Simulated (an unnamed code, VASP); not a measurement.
# Al: VASP beside the unnamed code

```
Al
1.0
    -2.31781    2.31781    2.24924
     2.31781   -2.31781    2.24924
     2.31781    2.31781   -2.24924
Al
3
Direct
  0.56129 0.56129 0.00000
  0.35829 0.85829 0.50000
  0.85829 0.35829 0.50000
```

Alike in both runs: task relaxation of cell and atoms; functional PBE; k mesh 6 × 6 × 6; occupations gaussian, width 0.1 eV; no spin polarisation.

```csv
,VASP,unnamed code
version,VASP 6.6.1,unnamed code
potentials or method,"VASP PAW PBE potentials, release 64 (Al), cutoff 600 eV","scalar-relativistic, plane waves, PAW"
valence electrons in the cell,9,9
```

|  | VASP | unnamed code | unnamed code less VASP |
| --- | --- | --- | --- |
| gap on the k mesh at the Fermi level, each at its own relaxed structure (eV) | none | none | - |
| relaxed volume (Å³/atom) | 19.79 | 19.75 | -0.039 |
| relaxed length of the cell vector where the two differ most in proportion (Å) | 4.381 | 4.376 | -0.0050 |

A gap of «none» marks a metal or a gap that the smearing closes.

Noted on VASP's run: the volume moved by over 15 %.

Cost of the runs:

|  | VASP | unnamed code |
| --- | --- | --- |
| wall time | not given | 40 s |
| run on | 1 core | 1 thread |
| processor | Intel Xeon 8259CL | Intel Xeon at 2.5 GHz (Skylake/Cascade Lake) |
| launch command | `mpirun -np 1 vasp_std > vasp.out` | `dft run input.yaml --threads 1 --pin off --max-ram 2560MiB --backend cpu --events-out ev --progress --plain --runs-dir out` |

Each time is that of a single run on a host shared with other jobs, which can slow it. The unnamed code's time covers its whole relaxation, of 13 steps. The unnamed code was a development build. These times show the scale of the cost.
